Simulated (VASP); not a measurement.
# Pd (P6_3/mmc) in VASP: notebook

Pd is run at these levels: PBE; tasks: relaxation of cell and atoms.

All numbers are computed with VASP 6.6.1; they aren't measurements. Logs are shortened: lines on timing, memory, paths and dates and some standing lists are left out, and cuts for length are marked.

## Step 1: The cell of the first run

It takes space group P6_3/mmc (No. 194, hexagonal). Conventional cell: a = 2.793 Å, b = 2.793 Å, c = 4.525 Å, α = 90.00°, β = 90.00°, γ = 120.00°. Pd (site symmetry -6m2) has 12 Pd at 2.78 to 2.79 Å within 3.7 Å.

This isn't the form of Pd at room conditions, which is fcc.

## Step 2: Relaxation of cell and atoms, PBE, target pressure 0.67 GPa, at which the enthalpy is minimised

Contents of INCAR:

```
PREC = Accurate ; ENCUT = 600
EDIFF = 1E-7 ; ISMEAR = -1
SIGMA = 0.08 ; LREAL = F
LASPH = T ; NELM = 80
ALGO = Normal ; ISIF = 3
LWAVE = F ; LCHARG = F
GGA = PE ; IBRION = 2
NSW = 60 ; EDIFFG = -0.005
PSTRESS = 6.7
```

Contents of KPOINTS:

```
regular mesh
0
Gamma
  16 16 9
```

Contents of POSCAR:

```
Pd
1.0
    2.7930667667      0.0000000000      0.0000000000
   -1.3965333834      2.4188667744      0.0000000000
    0.0000000000      0.0000000000      4.5247681620
Pd
2
Direct
    0.3333333333      0.6666666667      0.2500000000
    0.6666666667      0.3333333333      0.7500000000
```

Potentials or basis: VASP PAW PBE potentials, release 64 (Pd).

On the command line:

```sh
$ cat potpaw_PBE.64/Pd/POTCAR > POTCAR
$ mpirun -np 1 vasp_std > vasp.out
```

OUTCAR:

```text
PREC = Accurate
   ENCUT = 600
   EDIFF = 1E-7
   ISMEAR = -1
   LREAL = F
   LASPH = T
   NELM = 80
   ISIF = 3
   GGA = PE
   IBRION = 2
   NSW = 60
   EDIFFG = -0.005
   PSTRESS = 6.7

 ion  position               nearest neighbor table
   1  0.333  0.667  0.250-   2 2.78   2 2.78   2 2.78   2 2.78   2 2.78   2 2.78
   2  0.667  0.333  0.750-   1 2.78   1 2.78   1 2.78   1 2.78   1 2.78   1 2.78

  LATTYP: Found a hexagonal cell.
 ALAT       =     2.7930667667
 C/A-ratio  =     1.6200000000

  Lattice vectors:

 A1 = (   2.7930667667,   0.0000000000,   0.0000000000)
 A2 = (  -1.3965333834,   2.4188667744,   0.0000000000)
 A3 = (   0.0000000000,   0.0000000000,   4.5247681620)

Analysis of symmetry for initial positions (statically):
=====================================================================
 Subroutine PRICEL returns:
 Original cell was already a primitive cell.

 Routine SETGRP: Setting up the symmetry group for a
 hexagonal supercell.

 Subroutine GETGRP returns: Found 24 space group operations
 (whereof 12 operations were pure point group operations)
 out of a pool of 24 trial point group operations.

The static configuration has the point symmetry D_3d.
 The point group associated with its full space group is D_6h.

Analysis of symmetry for dynamics (positions and initial velocities):
=====================================================================
 Subroutine PRICEL returns:
 Original cell was already a primitive cell.

 Routine SETGRP: Setting up the symmetry group for a
 hexagonal supercell.

 Subroutine GETGRP returns: Found 24 space group operations
 (whereof 12 operations were pure point group operations)
 out of a pool of 24 trial point group operations.

The dynamic configuration has the point symmetry D_3d.
 The point group associated with its full space group is D_6h.

 Subroutine INISYM returns: Found 24 space group operations
 (whereof 12 operations are pure point group operations),
 and found     1 'primitive' translations

----------------------------------------------------------------------------------------

                                     Primitive cell

  volume of cell :      30.5696

  direct lattice vectors                    reciprocal lattice vectors
     2.793066767  0.000000000  0.000000000     0.358029393  0.206708367  0.000000000
    -1.396533383  2.418866774  0.000000000     0.000000000  0.413416733  0.000000000
     0.000000000  0.000000000  4.524768162     0.000000000  0.000000000  0.221005798

  length of vectors
     2.793066767  2.793066767  4.524768162     0.413416733  0.413416733  0.221005798

  position of ions in fractional coordinates (direct lattice)
     0.333333333  0.666666667  0.250000000
     0.666666667  0.333333333  0.750000000

  ion indices of the primitive-cell ions
   primitive index   ion index
                 1           1
                 2           2

----------------------------------------------------------------------------------------

 KPOINTS: regular mesh

Automatic generation of k-mesh.
 Grid dimensions read from file:
 generate k-points for:   16   16    9

 Generating k-lattice:

  Cartesian coordinates                     Fractional coordinates (reciprocal lattice)
     0.022376837  0.012919273  0.000000000     0.062500000  0.000000000  0.000000000
     0.000000000  0.025838546  0.000000000     0.000000000  0.062500000  0.000000000
     0.000000000  0.000000000  0.024556200     0.000000000  0.000000000  0.111111111

  Length of vectors
     0.025838546  0.025838546  0.024556200

  Shift w.r.t. Gamma in fractional coordinates (k-lattice)
     0.000000000  0.000000000  0.000000000

 Subroutine IBZKPT returns following result:
 ===========================================

 Found    150 irreducible k-points:

 Following reciprocal coordinates:
            Coordinates               Weight
  0.000000  0.000000  0.000000      1.000000
  0.062500  0.000000  0.000000      6.000000
  0.125000  0.000000  0.000000      6.000000
  0.187500  0.000000  0.000000      6.000000
  0.250000  0.000000  0.000000      6.000000
  0.312500  0.000000  0.000000      6.000000
[... 16 lines left out ...]
  0.187500  0.187500  0.000000      6.000000
  0.250000  0.187500  0.000000     12.000000
 [... further k-points ...]
   k-points           NKPTS =    150   k-points in BZ     NKDIM =    150   number of bands    NBANDS=     14
   number of dos      NEDOS =    301   number of ions     NIONS =      2
   total plane-waves  NPLWV =  20736
   dimension x,y,z NGX =    24 NGY =   24 NGZ =   36
   dimension x,y,z NGXF=    48 NGYF=   48 NGZF=   72
   ions per type =               2
   NGX,Y,Z   is equivalent  to a cutoff of  14.29, 14.29, 13.23 a.u.
   NGXF,Y,Z  is equivalent  to a cutoff of  28.57, 28.57, 26.45 a.u.
 SYSTEM =  unknown system
   PREC   = accura    normal or accurate (medium, high low for compatibility)
   ISTART =      0    job   : 0-new  1-cont  2-samecut
   ICHARG =      2    charge: 1-file 2-atom 10-const
   ISPIN  =      1    spin polarized calculation?
   LNONCOLLINEAR =      F non collinear calculations
   LSORBIT =      F    spin-orbit coupling
   LASPH  =      T    aspherical Exc in radial PAW
   ENCUT  =  600.0 eV  44.10 Ry    6.64 a.u.   5.58  5.58  9.04*2*pi/ulx,y,z
   NELM   =     80;   NELMIN=  2; NELMDL= -5     # of ELM steps
   EDIFF  = 0.1E-06   stopping-criterion for ELM
   LREAL  =      F    real-space projection
   EDIFFG = -.5E-02   stopping-criterion for IOM
   NSW    =     60    number of steps for IOM
   IBRION =      2    ionic relax: 0-MD 1-quasi-New 2-CG
   NFREE  =      1    steps in history (QN), initial steepest desc. (CG)
   ISIF   =      3    stress and relaxation
   ISYM   =      2    0-nonsym 1-usesym 2-fastsym
   POTIM  = 0.5000    time-step for ionic-motion
   TEBEG  =    0.0;   TEEND  =   0.0 temperature during run
   PSTRESS=    6.7 pullay stress
   NELECT =      20.0000    total number of electrons
   NUPDOWN=      -1.0000    fix difference up-down
   EMIN   =  10.00;   EMAX   =-10.00  energy-range for DOS
   EFERMI =   0.00;   METHOD = LEGACY
   ISMEAR =    -1;   SIGMA  =   0.08  broadening in eV -4-tet -1-fermi 0-gaus
   EFERMI_NEDOS =   21; number of points for ismear=-14 and -15
   IALGO  =     38    algorithm
   IMIX   =      4    mixing-type and parameters
     AMIX     =   0.40;   BMIX     =  1.00
     AMIX_MAG =   1.60;   BMIX_MAG =  1.00
  volume/ion in A,a.u.               =      15.28       103.15
  Fermi-wavevector in a.u.,A,eV,Ry     =   1.421199  2.685677 27.481146  2.019807
  Thomas-Fermi vector in A             =   2.542034
   LORBIT       =      0    0 simple, 1 ext, 2 COOP (PROOUT), +10 PAW based schemes
   GGA     = PE    functional components
   LHFCALC =     F    Hartree Fock is set to
   AEXX    =    0.0000 exact exchange contribution
   IVDW    =     0    specifies the selected vdW correction
   LEPSILON=     F    determine dielectric tensor
   LRPA    =     F    only Hartree local field effects (RPA)
 conjugate gradient relaxation of ions
 non-spin polarized calculation
  energy-cutoff  :      600.00
  volume of cell :       30.57
 maximum number of plane-waves:      1044
 NGX is ok and might be reduce to    24

--------------------------------------- Ionic step        1  -------------------------------------------

 number of electron      20.0000001 magnetization

 Free energy of the ion-electron system (eV)
  ---------------------------------------------------
  ext. energy  EPLUGINS =         0.00000000
  ---------------------------------------------------
  free energy    TOTEN  =       -10.41424094 eV

  energy without entropy =      -10.31128106  energy(sigma->0) =      -10.36276100

------------------------ aborting loop because EDIFF is reached ----------------------------------------

  FORCE on cell =-STRESS in cart. coord.  units (eV):
  Direction    XX          YY          ZZ          XY          YZ          ZX
  --------------------------------------------------------------------------------------
  -------------------------------------------------------------------------------------
  Total        0.0151696      0.0151696      0.6832328     -0.0000000      0.0000000      0.0000000
  in kB        0.7950518      0.7950518     35.8087957     -0.0000000      0.0000000      0.0000000
  external PRESSURE =       5.7662998 kB  Pullay stress =       6.7000000 kB
[... 213 lines left out ...]
  enthalpy is  TOTEN    =       -10.2930776246 eV   P V=        0.1282604975

--------------------------------------- Ionic step        7  -------------------------------------------

 number of electron      20.0000004 magnetization

 Free energy of the ion-electron system (eV)
  ---------------------------------------------------
  ext. energy  EPLUGINS =         0.00000000
  ---------------------------------------------------
  free energy    TOTEN  =       -10.42127257 eV

  energy without entropy =      -10.32311010  energy(sigma->0) =      -10.37219134

 E-fermi :   9.1726     XC(G=0): -12.9443

 val. band max:        9.1722165217   @ k =   0.3750   0.1250   0.1111
 cond. band min:       9.1733768912   @ k =   0.3750   0.0625   0.4444
 fundamental gap:      0.0011603695
 Fermi energy:         9.1726013053

 k-point     1 :       0.0000    0.0000    0.0000
  band No.  band energies     occupation
      1       2.3026      2.00000
      2       4.1362      2.00000
      3       6.3788      2.00000
      4       6.5764      2.00000
      5       6.5764      2.00000
      6       6.9086      2.00000
      7       6.9086      2.00000
      8       7.5767      2.00000
      9       7.5767      2.00000
     10       8.9265      1.91176
     11       8.9265      1.91176
     12      10.0864      0.00002
     13      15.8795      0.00000
     14      26.2564      0.00000
[... 375 lines left out ...]
 k-point    24 :       0.2500    0.1875    0.0000
  band No.  band energies     occupation
      1       5.0922      2.00000
      2       5.1401      2.00000
      3       5.1962      2.00000
      4       5.8298      2.00000
      5       6.3672      2.00000
      6       6.8811      2.00000
      7       7.0752      2.00000
      8       7.8633      2.00000
      9       8.9620      1.86583
     10       8.9653      1.86056
     11      10.2961      0.00000
     12      17.1501      0.00000
     13      17.5976      0.00000
     14      18.7560      0.00000

 [... further k-points ...]

------------------------ aborting loop because EDIFF is reached ----------------------------------------

  FORCE on cell =-STRESS in cart. coord.  units (eV):
  Direction    XX          YY          ZZ          XY          YZ          ZX
  --------------------------------------------------------------------------------------
  -------------------------------------------------------------------------------------
  Total        0.1290433      0.1290433      0.1344206     -0.0000000      0.0000000     -0.0000000
  in kB        6.7448507      6.7448507      7.0259120     -0.0000000      0.0000000     -0.0000000
  external PRESSURE =       0.1385378 kB  Pullay stress =       6.7000000 kB
[... 17 lines left out ...]
  FREE ENERGIE OF THE ION-ELECTRON SYSTEM (eV)
  ---------------------------------------------------
  free  energy   TOTEN  =       -10.4212725736 eV

  energy  without entropy=      -10.3231101030  energy(sigma->0) =      -10.37219134

  enthalpy is  TOTEN    =       -10.2930873194 eV   P V=        0.1281852542

 reached required accuracy - stopping structural energy minimisation
```

It took 11 min on 1 thread of Intel Xeon 8259CL, shared host; peak memory 0.18 GiB.

What came out:

```
Free energy                                                : -10.4213 eV
Relaxed volume                                             : 15.33 Å³/atom
Relaxed cell                                               : a = 2.770 Å, b = 2.770 Å, c = 4.614 Å, α = 90.00°, β = 90.00°, γ = 120.00°
Space group after relaxing (to 0.1 Å)                      : P6_3/mmc (No. 194)
Energy change on relaxing (the run minimises the enthalpy) : -3.5 meV/atom
Ionic steps                                                : 7
Pressure after relaxing                                    : 0.7 GPa
Band gap on the k mesh                                     : zero (bands 10 and 11 overlap by 0.78 eV)
```

Step by step:
```
step  energy change (eV)  largest force (eV/Å)  pressure (GPa)  volume (Å³)
   1              0.0000                0.0000            1.25        30.57
   2             -0.0060                0.0000           -0.16        30.81
   3             -0.0066                0.0000           -0.57        30.89
   4             -0.0052                0.0000            1.73        30.47
   5             -0.0071                0.0000            0.62        30.67
   6             -0.0071                0.0000            0.59        30.67
   7             -0.0070                0.0000            0.68        30.65
```

Final structure:
```cif
data_structure
_symmetry_space_group_name_H-M 'P 1'
_symmetry_Int_Tables_number 1
_cell_length_a 2.7697
_cell_length_b 2.7697
_cell_length_c 4.6140
_cell_angle_alpha 90.000
_cell_angle_beta 90.000
_cell_angle_gamma 120.000
_cell_volume 30.65
loop_
_atom_site_label
_atom_site_type_symbol
_atom_site_fract_x
_atom_site_fract_y
_atom_site_fract_z
_atom_site_occupancy
Pd1 Pd 0.33333 0.66667 0.25000 1
Pd2 Pd 0.66667 0.33333 0.75000 1
```

Levels at points of the mesh, in eV from the Fermi level:
| k point | band 7 | band 8 | band 9 | band 10 | band 11 | band 12 | band 13 | band 14 |
| --- | --- | --- | --- | --- | --- | --- | --- | --- |
| (0.00, 0.00, 0.00) | -2.26 | -1.60 | -1.60 | -0.25 | -0.25 | 0.91 | 6.71 | 17.08 |
| (0.50, 0.00, 0.00) | -1.67 | 0.00 | 0.01 | 0.18 | 2.54 | 4.43 | 9.47 | 9.75 |

Caveat: the cell is relaxed towards a set pressure, so the run minimises the enthalpy, not the energy.

[end of part 1 of 2]
